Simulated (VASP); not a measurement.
# CdI2 (P-3m1) in VASP: notebook, part 2 of 2

VASP 6.6.1.

**3. Relaxation of cell and atoms, PBE**

This run uses another cell than the first one, of 42.29 Å³/atom.

Contents of INCAR:

```
SYSTEM = CdI2
  PREC = Accurate
  ENCUT = 500
  EDIFF = 1E-7
  ISMEAR = 0
  SIGMA = 0.05
  LREAL = .FALSE.
  LASPH = .TRUE.
  NELM = 120
  ALGO = Normal
  ISIF = 3
  LWAVE = .FALSE.
  LCHARG = .FALSE.
  GGA = PE
  IBRION = 2
  NSW = 50
  EDIFFG = -0.01
  GGA_COMPAT = .FALSE.
  NELMIN = 4
```

Contents of KPOINTS:

```
Automatic mesh
0
G
  10 10 6
  0 0 0
```

Contents of POSCAR:

```
CdI2
1.0
    4.3297118354      0.0000000000      0.0000000000
   -2.1648559177      3.7496404406      0.0000000000
    0.0000000000      0.0000000000      7.8151330911
Cd I
1 2
Direct
    0.0000000000      0.0000000000      0.0000000000
    0.3333333333      0.6666666667      0.2199462801
    0.6666666667      0.3333333333      0.7800537199
```

Potentials or basis: VASP PAW PBE potentials, release 64 (Cd, I).

Started as:

```console
cat potpaw_PBE.64/Cd/POTCAR potpaw_PBE.64/I/POTCAR > POTCAR
mpirun -np 1 vasp_std > vasp.out
```

Wall time 4.9 min (1 thread of Oxide Virtual Turin-like, shared host); peak memory 0.3 GiB.

The run converged. Its results:

| Item | Value |
| --- | --- |
| Free energy | -5.5501 eV |
| Relaxed volume | 42.43 Å³/atom |
| Relaxed cell | a = 4.335 Å, b = 4.335 Å, c = 7.822 Å, α = 90.00°, β = 90.00°, γ = 120.00° |
| Space group after relaxing (to 0.1 Å) | P-3m1 (No. 164) |
| Energy gained by relaxing | 0.0 meV/atom |
| Ionic steps | 2 |
| Pressure after relaxing | 0.0 GPa |
| Band gap on the k mesh | 2.42 eV (least direct gap 2.53 eV) |

Forces on the atoms (eV/Å):
```
Cd   0.000  0.000  0.000
I    0.000  0.000 -0.003
I    0.000  0.000  0.003
```

Step by step:
```
step  energy change (eV)  largest force (eV/Å)  pressure (GPa)  volume (Å³)
   1              0.0000                0.0176            0.08       126.88
   2             -0.0001                0.0028           -0.01       127.28
```

Final structure:
```
CELL_PARAMETERS angstrom
4.33462 0.00000 0.00000
-2.16731 3.75389 0.00000
0.00000 0.00000 7.82232
ATOMIC_POSITIONS crystal
Cd 0.00000 0.00000 0.00000
I 0.33333 0.66667 0.22006
I 0.66667 0.33333 0.77994
```

Levels at points of the mesh, in eV from the valence-band top:
```csv
k point,band 11,band 12,band 13,band 14,band 15,band 16
"(0.00, 0.00, 0.00)",-0.26,-0.04,-0.04,2.48,4.54,6.27
"(0.50, 0.00, 0.00)",-1.26,-0.41,-0.15,2.53,5.10,6.32
"(0.00, 0.00, 0.50)",-0.28,-0.02,-0.02,3.09,4.50,6.22
"(0.50, 0.00, 0.50)",-1.22,-0.38,-0.22,2.42,5.13,6.07
```

Caveat: spin-orbit coupling is left out, which moves the levels of the heavy elements; this functional lacks dispersion, which binds layers or chains, so the pressure and a relaxed spacing across them are unreliable.

**4. Relaxation of shape and atoms at fixed volume, PBE (43.14 Å³/atom)**

This run uses another cell than the first one, of 43.14 Å³/atom.

Contents of INCAR:

```
  PREC = Accurate
  ENCUT = 500
  EDIFF = 1E-7
  ISMEAR = 0
  SIGMA = 0.05
  LREAL = F
  LASPH = T
  NELM = 120
  ALGO = Normal
  ISIF = 4
  LWAVE = F
  LCHARG = F
  GGA = PE
  IBRION = 2
  NSW = 60
  EDIFFG = -0.01
  GGA_COMPAT = F
  NELMIN = 4
```

Contents of KPOINTS:

```
regular mesh
0
Gamma
  10 10 6
```

Contents of POSCAR:

```
CdI2
1.0
    4.3583862594      0.0000000000      0.0000000000
   -2.1791931297      3.7744732202      0.0000000000
    0.0000000000      0.0000000000      7.8668904477
Cd I
1 2
Direct
    0.0000000000      0.0000000000      0.0000000000
    0.3333333333      0.6666666667      0.2199462801
    0.6666666667      0.3333333333      0.7800537199
```

Potentials or basis: VASP PAW PBE potentials, release 64 (Cd, I).

Started as:

```console
cat potpaw_PBE.64/Cd/POTCAR potpaw_PBE.64/I/POTCAR > POTCAR
mpirun -np 1 vasp_std > vasp.out
```

OUTCAR:

```text
PREC = Accurate
   ENCUT = 500
   EDIFF = 1E-7
   ISMEAR = 0
   LREAL = F
   LASPH = T
   NELM = 120
   ISIF = 4
   GGA = PE
   IBRION = 2
   NSW = 60
   EDIFFG = -0.01
   NELMIN = 4

 ion  position               nearest neighbor table
   1  0.000  0.000  0.000-   2 3.05   3 3.05   3 3.05   2 3.05   3 3.05   2 3.05
   2  0.333  0.667  0.220-   1 3.05   1 3.05   1 3.05
   3  0.667  0.333  0.780-   1 3.05   1 3.05   1 3.05

  LATTYP: Found a hexagonal cell.
 ALAT       =     4.3583862594
 C/A-ratio  =     1.8050007456

  Lattice vectors:

 A1 = (   4.3583862594,   0.0000000000,   0.0000000000)
 A2 = (  -2.1791931297,   3.7744732202,   0.0000000000)
 A3 = (   0.0000000000,   0.0000000000,   7.8668904477)

[... 367 lines left out ...]
  ---------------------------------------------------
  free energy    TOTEN  =        -5.54992951 eV

  energy without entropy =       -5.54992951  energy(sigma->0) =       -5.54992951

 E-fermi :   0.6538     XC(G=0):  -7.5806

 val. band max:        0.4412873541   @ k =   0.1000  -0.0000   0.1667
 cond. band min:       2.8676882855   @ k =   0.5000   0.0000   0.5000
 fundamental gap:      2.4264009314
 Fermi energy:         0.6538339166

 k-point     1 :       0.0000    0.0000    0.0000
  band No.  band energies     occupation
      1     -11.2932      2.00000
      2     -10.8075      2.00000
      3      -6.9889      2.00000
      4      -6.9889      2.00000
      5      -6.8784      2.00000
      6      -6.8170      2.00000
[... 457 lines left out ...]
      4      -6.8916      2.00000
      5      -6.8023      2.00000
      6      -6.7652      2.00000
[... 9 lines left out ...]
     16       6.8165      0.00000
     17       7.1757      0.00000

 [... further k-points ...]

------------------------ aborting loop because EDIFF is reached ----------------------------------------

  FORCE on cell =-STRESS in cart. coord.  units (eV):
  Direction    XX          YY          ZZ          XY          YZ          ZX
  --------------------------------------------------------------------------------------
  -------------------------------------------------------------------------------------
  Total       -0.0176570     -0.0176570     -0.0170161     -0.0000000      0.0000000     -0.0000000
  in kB       -0.2185958     -0.2185958     -0.2106619     -0.0000000      0.0000000     -0.0000000
  external PRESSURE =      -0.2159512 kB  Pullay stress =       0.0000000 kB
[... 18 lines left out ...]
  FREE ENERGIE OF THE ION-ELECTRON SYSTEM (eV)
  ---------------------------------------------------
  free  energy   TOTEN  =        -5.5499295074 eV

  energy  without entropy=       -5.5499295074  energy(sigma->0) =       -5.54992951

 reached required accuracy - stopping structural energy minimisation
```

It took 11 min on 1 thread of Oxide Virtual Turin-like, shared host; peak memory 0.31 GiB.

Results:

| Item | Value |
| --- | --- |
| Free energy | -5.5499 eV |
| Energy gained by relaxing | 0.8 meV/atom |
| Ionic steps | 6 |
| Pressure after relaxing | 0.0 GPa |
| Band gap on the k mesh | 2.43 eV (least direct gap 2.54 eV) |

Step by step:
```csv
step,energy change (eV),largest force (eV/Å),pressure (GPa),volume (Å³)
1,0.0000,0.0853,-0.40,129.42
2,-0.0006,0.0687,-0.35,129.42
3,-0.0018,0.0181,-0.19,129.42
4,-0.0019,0.0061,-0.11,129.42
5,-0.0023,0.0044,-0.08,129.42
6,-0.0025,0.0018,-0.02,129.42
```

Final structure:
```cif
data_structure
_symmetry_space_group_name_H-M 'P 1'
_symmetry_Int_Tables_number 1
_cell_length_a 4.3367
_cell_length_b 4.3367
_cell_length_c 7.9458
_cell_angle_alpha 90.000
_cell_angle_beta 90.000
_cell_angle_gamma 120.000
_cell_volume 129.42
loop_
_atom_site_label
_atom_site_type_symbol
_atom_site_fract_x
_atom_site_fract_y
_atom_site_fract_z
_atom_site_occupancy
Cd1 Cd 0.00000 0.00000 0.00000 1
I1 I 0.33333 0.66667 0.21644 1
I2 I 0.66667 0.33333 0.78356 1
```

Caveat: spin-orbit coupling is left out, which moves the levels of the heavy elements; this functional lacks dispersion, which binds layers or chains, so the pressure and a relaxed spacing across them are unreliable. A k mesh can miss the band edges.

**5. Summary**

```csv
task,cell,gap on the mesh (eV),pressure (GPa),relaxed volume (Å³/atom)
relaxation of shape and atoms at fixed volume,"relaxed from a = 4.301, b = 4.301, c = 7.763 Å, angles 90.0, 90.0, 120.0°, 3 atoms",2.41,0.1,41.45
relaxation of cell and atoms,"relaxed from a = 4.330, b = 4.330, c = 7.815 Å, angles 90.0, 90.0, 120.0°, 3 atoms",2.42,0.0,42.43
relaxation of shape and atoms at fixed volume,"relaxed from a = 4.358, b = 4.358, c = 7.867 Å, angles 90.0, 90.0, 120.0°, 3 atoms",2.43,0.0,43.14
```

Alike in all rows: level PBE; potentials or basis VASP PAW PBE potentials, release 64 (Cd, I); no spin polarisation; k mesh 10 × 10 × 6; cutoff (eV) 500; smearing gaussian 0.05 eV.

Caveats: spin-orbit coupling is left out, which moves the levels of the heavy elements; this functional lacks dispersion, which binds layers or chains, so the pressure and a relaxed spacing across them are unreliable.

Absolute energies hang on the potentials; compare differences alone.
